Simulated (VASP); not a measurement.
# Sr (Cmcm) in VASP: single point with PBEsol

Aim: the single point of Sr with PBEsol.

Everything below comes from runs of VASP 6.6.1. Logs are shortened: lines on timing, memory, paths and dates and some standing lists are left out, and cuts for length are marked.

### Step 1. The cell of the first run

Symmetry: Cmcm, No. 63, orthorhombic system. The conventional cell has a = 4.176 Å, b = 7.259 Å, c = 6.907 Å, α = 90.00°, β = 90.00°, γ = 90.00°. Within 5.5 Å of Sr (site symmetry m2m) lie 12 Sr at 4.18 to 4.22 Å.

This isn't the form of Sr at room conditions, which is fcc.

### Step 2. Single point, PBEsol

The input, INCAR:

```
ALGO     = Fast           # electronic algorithm
EDIFF    = 1E-6           # SCF threshold, eV
ENCUT    = 520            # plane-wave cutoff, eV
GGA      = PS             # functional
ISIF     = 2              # what is computed and relaxed
ISMEAR   = 0              # smearing method
LASPH    = True           # aspherical terms in the spheres
LCHARG   = False          # write CHGCAR
LREAL    = False          # projectors in reciprocal space
LWAVE    = False          # write WAVECAR
NBANDS   = 17             # bands
NELM     = 100            # most SCF steps
PREC     = Accurate       # precision mode
SIGMA    = 0.1            # smearing width, eV
```

The input, KPOINTS:

```
k-points
0
Gamma
  12 12 6
```

The input, POSCAR:

```
Sr
1.0
    2.0881021048     -3.6292550135      0.0000000000
    2.0881021048      3.6292550135      0.0000000000
    0.0000000000      0.0000000000      6.9065622633
Sr
2
Direct
    0.8343933891      0.1656066109      0.7500000000
    0.1656066109      0.8343933891      0.2500000000
```

Potentials or basis: VASP PAW PBE potentials, release 64 (Sr_sv).

The run is started by

```sh
$ cat potpaw_PBE.64/Sr_sv/POTCAR > POTCAR
$ mpirun -np 1 vasp_std > vasp.out
```

OUTCAR:

```text
EDIFF = 1E-6
   ENCUT = 520
   GGA = PS
   ISIF = 2
   ISMEAR = 0
   LASPH = True
   LREAL = False
   NELM = 100
   PREC = Accurate

 ion  position               nearest neighbor table
   1  0.834  0.166  0.750-   2 4.21   2 4.21   2 4.22   2 4.22   2 4.22   2 4.22
   2  0.166  0.834  0.250-   1 4.21   1 4.21   1 4.22   1 4.22   1 4.22   1 4.22

  LATTYP: Found a base centered orthorhombic cell.
 ALAT       =     4.1762042096
 B/A-ratio  =     1.7380639602
 C/A-ratio  =     1.6537894022

  Lattice vectors:

 A1 = (   2.0881021048,  -3.6292550135,   0.0000000000)
 A2 = (   2.0881021048,   3.6292550135,   0.0000000000)
 A3 = (   0.0000000000,   0.0000000000,   6.9065622633)

Analysis of symmetry for initial positions (statically):
=====================================================================
 Subroutine PRICEL returns:
 Original cell was already a primitive cell.

 Routine SETGRP: Setting up the symmetry group for a
 base centered orthorhombic supercell.

 Subroutine GETGRP returns: Found  8 space group operations
 (whereof  4 operations were pure point group operations)
 out of a pool of  8 trial point group operations.

The static configuration has the point symmetry C_2h.
 The point group associated with its full space group is D_2h.

Analysis of symmetry for dynamics (positions and initial velocities):
=====================================================================
 Subroutine PRICEL returns:
 Original cell was already a primitive cell.

 Routine SETGRP: Setting up the symmetry group for a
 base centered orthorhombic supercell.

 Subroutine GETGRP returns: Found  8 space group operations
 (whereof  4 operations were pure point group operations)
 out of a pool of  8 trial point group operations.

The dynamic configuration has the point symmetry C_2h.
 The point group associated with its full space group is D_2h.

 Subroutine INISYM returns: Found  8 space group operations
 (whereof  4 operations are pure point group operations),
 and found     1 'primitive' translations

----------------------------------------------------------------------------------------

                                     Primitive cell

  volume of cell :     104.6794

  direct lattice vectors                    reciprocal lattice vectors
     2.088102105 -3.629255013  0.000000000     0.239451892 -0.137769321  0.000000000
     2.088102105  3.629255013  0.000000000     0.239451892  0.137769321  0.000000000
     0.000000000  0.000000000  6.906562263     0.000000000  0.000000000  0.144789833

  length of vectors
     4.187082797  4.187082797  6.906562263     0.276256393  0.276256393  0.144789833

  position of ions in fractional coordinates (direct lattice)
     0.834393389  0.165606611  0.750000000
     0.165606611  0.834393389  0.250000000

  ion indices of the primitive-cell ions
   primitive index   ion index
                 1           1
                 2           2

----------------------------------------------------------------------------------------

 KPOINTS: k-points

Automatic generation of k-mesh.
 Grid dimensions read from file:
 generate k-points for:   12   12    6

 Generating k-lattice:

  Cartesian coordinates                     Fractional coordinates (reciprocal lattice)
     0.019954324 -0.011480777  0.000000000     0.083333333  0.000000000  0.000000000
     0.019954324  0.011480777  0.000000000     0.000000000  0.083333333  0.000000000
     0.000000000  0.000000000  0.024131639     0.000000000  0.000000000  0.166666667

  Length of vectors
     0.023021366  0.023021366  0.024131639

  Shift w.r.t. Gamma in fractional coordinates (k-lattice)
     0.000000000  0.000000000  0.000000000

 Subroutine IBZKPT returns following result:
 ===========================================

 Found    172 irreducible k-points:

 Following reciprocal coordinates:
            Coordinates               Weight
  0.000000  0.000000  0.000000      1.000000
  0.083333 -0.000000  0.000000      4.000000
  0.166667 -0.000000  0.000000      4.000000
  0.250000  0.000000  0.000000      4.000000
  0.333333  0.000000  0.000000      4.000000
  0.416667 -0.000000  0.000000      4.000000
[... 16 lines left out ...]
  0.500000  0.166667  0.000000      4.000000
 -0.416667  0.166667  0.000000      4.000000
 [... further k-points ...]
   k-points           NKPTS =    172   k-points in BZ     NKDIM =    172   number of bands    NBANDS=     17
   number of dos      NEDOS =    301   number of ions     NIONS =      2
   total plane-waves  NPLWV =  55296
   dimension x,y,z NGX =    32 NGY =   32 NGZ =   54
   dimension x,y,z NGXF=    64 NGYF=   64 NGZF=  108
   ions per type =               2
   NGX,Y,Z   is equivalent  to a cutoff of  12.71, 12.71, 13.00 a.u.
   NGXF,Y,Z  is equivalent  to a cutoff of  25.41, 25.41, 26.00 a.u.
 SYSTEM =  unknown system
   PREC   = accura    normal or accurate (medium, high low for compatibility)
   ISTART =      0    job   : 0-new  1-cont  2-samecut
   ICHARG =      2    charge: 1-file 2-atom 10-const
   ISPIN  =      1    spin polarized calculation?
   LNONCOLLINEAR =      F non collinear calculations
   LSORBIT =      F    spin-orbit coupling
   LASPH  =      T    aspherical Exc in radial PAW
   ENCUT  =  520.0 eV  38.22 Ry    6.18 a.u.   7.79  7.79 12.84*2*pi/ulx,y,z
   NELM   =    100;   NELMIN=  2; NELMDL= -5     # of ELM steps
   EDIFF  = 0.1E-05   stopping-criterion for ELM
   LREAL  =      F    real-space projection
   EDIFFG = 0.1E-04   stopping-criterion for IOM
   NSW    =      0    number of steps for IOM
   IBRION =     -1    ionic relax: 0-MD 1-quasi-New 2-CG
   NFREE  =      0    steps in history (QN), initial steepest desc. (CG)
   ISIF   =      2    stress and relaxation
   ISYM   =      2    0-nonsym 1-usesym 2-fastsym
   POTIM  = 0.5000    time-step for ionic-motion
   TEBEG  =    0.0;   TEEND  =   0.0 temperature during run
   PSTRESS=    0.0 pullay stress
   NELECT =      20.0000    total number of electrons
   NUPDOWN=      -1.0000    fix difference up-down
   EMIN   =  10.00;   EMAX   =-10.00  energy-range for DOS
   EFERMI =   0.00;   METHOD = LEGACY
   ISMEAR =     0;   SIGMA  =   0.10  broadening in eV -4-tet -1-fermi 0-gaus
   EFERMI_NEDOS =   21; number of points for ismear=-14 and -15
   IALGO  =     68    algorithm
   IMIX   =      4    mixing-type and parameters
     AMIX     =   0.40;   BMIX     =  1.00
     AMIX_MAG =   1.60;   BMIX_MAG =  1.00
  volume/ion in A,a.u.               =      52.34       353.21
  Fermi-wavevector in a.u.,A,eV,Ry     =   0.942897  1.781818 12.096335  0.889056
  Thomas-Fermi vector in A             =   2.070552
   LORBIT       =      0    0 simple, 1 ext, 2 COOP (PROOUT), +10 PAW based schemes
   GGA     = PS    functional components
   LHFCALC =     F    Hartree Fock is set to
   AEXX    =    0.0000 exact exchange contribution
   IVDW    =     0    specifies the selected vdW correction
   LEPSILON=     F    determine dielectric tensor
   LRPA    =     F    only Hartree local field effects (RPA)
 non-spin polarized calculation
 RMM-DIIS sequential band-by-band and
 Gauss-broadening in eV      SIGMA  =   0.10
  energy-cutoff  :      520.00
  volume of cell :      104.68
 maximum number of plane-waves:      2842
   NGX = 15   NGY = 15   NGZ = 25

 number of electron      20.0000000 magnetization

 Free energy of the ion-electron system (eV)
  ---------------------------------------------------
  ext. energy  EPLUGINS =         0.00000000
  ---------------------------------------------------
  free energy    TOTEN  =        -3.67548742 eV

  energy without entropy =       -3.66202710  energy(sigma->0) =       -3.66875726

 E-fermi :   1.6807     XC(G=0):  -7.5866

 val. band max:        1.6784644431   @ k =  -0.3333   0.2500   0.0000
 cond. band min:       1.6810157255   @ k =   0.5000   0.3333   0.0000
 fundamental gap:      0.0025512824
 Fermi energy:         1.6806583100

 k-point     1 :       0.0000    0.0000    0.0000
  band No.  band energies     occupation
      1     -34.7708      2.00000
      2     -34.7538      2.00000
      3     -16.8928      2.00000
      4     -16.6943      2.00000
      5     -16.6922      2.00000
      6     -16.6633      2.00000
[... 9 lines left out ...]
     16       4.4497      0.00000
     17       5.0339      0.00000

 k-point     2 :       0.0833   -0.0000    0.0000
  band No.  band energies     occupation
      1     -34.7697      2.00000
      2     -34.7532      2.00000
      3     -16.8875      2.00000
      4     -16.7055      2.00000
      5     -16.6976      2.00000
      6     -16.6759      2.00000
[... 9 lines left out ...]
     16       4.5364      0.00000
     17       4.8972      0.00000

 k-point     3 :       0.1667   -0.0000    0.0000
  band No.  band energies     occupation
      1     -34.7666      2.00000
      2     -34.7517      2.00000
      3     -16.8726      2.00000
      4     -16.7401      2.00000
      5     -16.7111      2.00000
      6     -16.7081      2.00000
[... 9 lines left out ...]
     16       4.4593      0.00000
     17       4.6630      0.00000

 k-point     4 :       0.2500    0.0000    0.0000
  band No.  band energies     occupation
      1     -34.7623      2.00000
      2     -34.7497      2.00000
      3     -16.8502      2.00000
      4     -16.7877      2.00000
      5     -16.7579      2.00000
      6     -16.7220      2.00000
[... 9 lines left out ...]
     16       4.8090      0.00000
     17       4.8719      0.00000

 k-point     5 :       0.3333    0.0000    0.0000
  band No.  band energies     occupation
      1     -34.7578      2.00000
      2     -34.7480      2.00000
      3     -16.8354      2.00000
      4     -16.8242      2.00000
      5     -16.8032      2.00000
      6     -16.7355      2.00000
[... 9 lines left out ...]
     16       5.2559      0.00000
     17       5.4997      0.00000

 k-point     6 :       0.4167   -0.0000    0.0000
  band No.  band energies     occupation
      1     -34.7541      2.00000
      2     -34.7471      2.00000
      3     -16.8703      2.00000
      4     -16.8356      2.00000
      5     -16.8004      2.00000
      6     -16.7453      2.00000
[... 9 lines left out ...]
     16       5.7536      0.00000
     17       6.3232      0.00000

 k-point     7 :       0.5000    0.0000    0.0000
  band No.  band energies     occupation
      1     -34.7526      2.00000
      2     -34.7469      2.00000
      3     -16.8830      2.00000
      4     -16.8473      2.00000
      5     -16.7893      2.00000
      6     -16.7488      2.00000
[... 9 lines left out ...]
     16       6.1214      0.00000
     17       6.9471      0.00000

 k-point     8 :       0.0833    0.0833    0.0000
  band No.  band energies     occupation
      1     -34.7676      2.00000
      2     -34.7521      2.00000
      3     -16.8774      2.00000
      4     -16.7268      2.00000
      5     -16.7119      2.00000
      6     -16.6942      2.00000
[... 9 lines left out ...]
     16       4.5094      0.00000
     17       4.7023      0.00000
[... 203 lines left out ...]
      1     -34.7601      2.00000
      2     -34.7487      2.00000
      3     -16.8380      2.00000
      4     -16.7934      2.00000
      5     -16.7892      2.00000
      6     -16.7268      2.00000
[... 9 lines left out ...]
     16       4.8312      0.00000
     17       5.1636      0.00000

 k-point    20 :       0.2500    0.1667    0.0000
  band No.  band energies     occupation
      1     -34.7560      2.00000
      2     -34.7474      2.00000
      3     -16.8305      2.00000
      4     -16.8151      2.00000
      5     -16.8134      2.00000
      6     -16.7477      2.00000
[... 9 lines left out ...]
     16       5.1660      0.00000
     17       5.5657      0.00000

 k-point    21 :       0.3333    0.1667    0.0000
  band No.  band energies     occupation
      1     -34.7526      2.00000
      2     -34.7469      2.00000
      3     -16.8583      2.00000
      4     -16.8291      2.00000
      5     -16.7899      2.00000
      6     -16.7668      2.00000
[... 9 lines left out ...]
     16       5.4601      0.00000
     17       5.7891      0.00000

 k-point    22 :       0.4167    0.1667    0.0000
  band No.  band energies     occupation
      1     -34.7511      2.00000
      2     -34.7469      2.00000
      3     -16.8680      2.00000
      4     -16.8331      2.00000
      5     -16.7779      2.00000
      6     -16.7749      2.00000
[... 9 lines left out ...]
     16       5.7844      0.00000
     17       5.8141      0.00000

 k-point    23 :       0.5000    0.1667    0.0000
  band No.  band energies     occupation
      1     -34.7526      2.00000
      2     -34.7470      2.00000
      3     -16.8574      2.00000
      4     -16.8279      2.00000
      5     -16.7895      2.00000
      6     -16.7674      2.00000
[... 9 lines left out ...]
     16       5.4389      0.00000
     17       5.7846      0.00000

 k-point    24 :      -0.4167    0.1667    0.0000
  band No.  band energies     occupation
      1     -34.7560      2.00000
      2     -34.7476      2.00000
      3     -16.8291      2.00000
      4     -16.8135      2.00000
      5     -16.8130      2.00000
      6     -16.7479      2.00000
[... 9 lines left out ...]
     16       5.1505      0.00000
     17       5.5411      0.00000

 [... further k-points ...]

------------------------ aborting loop because EDIFF is reached ----------------------------------------

  FORCE on cell =-STRESS in cart. coord.  units (eV):
  Direction    XX          YY          ZZ          XY          YZ          ZX
  --------------------------------------------------------------------------------------
  -------------------------------------------------------------------------------------
  Total        0.0587945      0.0406491     -0.0528653      0.0000000      0.0000000      0.0000000
  in kB        0.8998828      0.6221579     -0.8091330      0.0000000      0.0000000      0.0000000
  external PRESSURE =       0.2376359 kB  Pullay stress =       0.0000000 kB

 VOLUME and BASIS-vectors are now :
 -----------------------------------------------------------------------------
  energy-cutoff  :      520.00
  volume of cell :      104.68
      direct lattice vectors                 reciprocal lattice vectors
     2.088102105 -3.629255013  0.000000000     0.239451892 -0.137769321  0.000000000
     2.088102105  3.629255013  0.000000000     0.239451892  0.137769321  0.000000000
     0.000000000  0.000000000  6.906562263     0.000000000  0.000000000  0.144789833

 POSITION                                       TOTAL-FORCE (eV/Angst)
 -----------------------------------------------------------------------------------
      2.08810     -2.42720      5.17992         0.000000      0.001106      0.000000
      2.08810      2.42720      1.72664         0.000000     -0.001106     -0.000000
 -----------------------------------------------------------------------------------
    total drift:                               -0.000000     -0.000000     -0.000000

  FREE ENERGIE OF THE ION-ELECTRON SYSTEM (eV)
  ---------------------------------------------------
  free  energy   TOTEN  =        -3.6754874202 eV

  energy  without entropy=       -3.6620270986  energy(sigma->0) =       -3.66875726
```

Wall time 2.5 min (1 thread of Intel Xeon Platinum 8559C (Emerald Rapids), shared host); peak memory 0.41 GiB.

Results:

* Free energy: -3.6755 eV
* Pressure: 0.0 GPa
* Band gap on the k mesh: zero (bands 10 and 11 overlap by 0.22 eV)

Caveat: the PAW data sets were made with another functional, which shifts forces and pressure a little.
